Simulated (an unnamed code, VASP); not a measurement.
# Two plane-wave programs on Pt

INCAR

```
PREC = Accurate
ENCUT = 520
EDIFF = 1E-7
ISMEAR = 1
SIGMA = 0.3
LREAL = F
LASPH = T
NELM = 60
ALGO = Normal
ISIF = 2
LWAVE = F
LCHARG = F
GGA = CA
NBANDS = 11
```

File KPOINTS:

```
regular mesh
0
Gamma
  14 14 14
```

POSCAR

```
Pt
1.0
    0.0000000000      1.9474302061      1.9474302061
    1.9474302061      0.0000000000      1.9474302061
    1.9474302061      1.9474302061      0.0000000000
Pt
1
Direct
    0.0000000000      0.0000000000      0.0000000000
```

Input for the unnamed code:

```yaml
crystal:
  lattice:
    - [0.0, 1.9474302061, 1.9474302061]
    - [1.9474302061, 0.0, 1.9474302061]
    - [1.9474302061, 1.9474302061, 0.0]
  atoms:
    - { symbol: Pt, position: [0.0, 0.0, 0.0] }
hamiltonian:
  xc: lda
  pseudopotentials:
    kind: paw
    paw:
      Pt: "pseudopotentials/Pt.paw"
basis:
  ecutwfc: 420
  fft_grid_basis: typed
kpoints:
  mp_grid: { grid: [14, 14, 14], shift: [0, 0, 0] }
magnetization:
  spin_polarized: false
scf:
  occupations: { method: cold, width: 0.3 }
  lower_state_search: "off"
output:
  stress: true
  write_density: true
  write_potential: true
  elf: true
  volumetric_format: npy
```

Alike in both runs: task single point; functional LDA; k mesh 14 × 14 × 14; no spin polarisation.

```csv
,VASP,unnamed code
version,VASP 6.6.1,unnamed code
potentials or method,"VASP PAW LDA potentials, release 64 (Pt), cutoff 520 eV","plane waves (420 eV) with PAW, scalar-relativistic"
occupations,"methfessel-paxton of order 1, width 0.3 eV","cold, width 0.3 eV"
valence electrons in the cell,10,18
```

The unnamed code gave:

```
pressure (GPa) : -0.3
```

Q: What did VASP give for the same quantities?

A: Pressure (GPa): 0.4.

LDA's correlation is that of Perdew and Zunger in VASP and of Perdew and Wang (1992) in the unnamed code. VASP's potentials hold 10 valence electrons a cell and the unnamed code's 18, so a difference there can come from the potentials and not from the codes.

Spin-orbit coupling is off throughout.

Run times:

- unnamed code: 0.84 s of wall time on 2 threads of an Arm Neoverse V2, started by `dft run input.yaml --threads 2 --pin off --max-ram 5120MiB --backend cpu --events-out ev --progress --plain --runs-dir out`.

Each run was timed once on a host shared with other jobs, which can slow it. A time includes anything else that the run computed. The unnamed code was a development build.
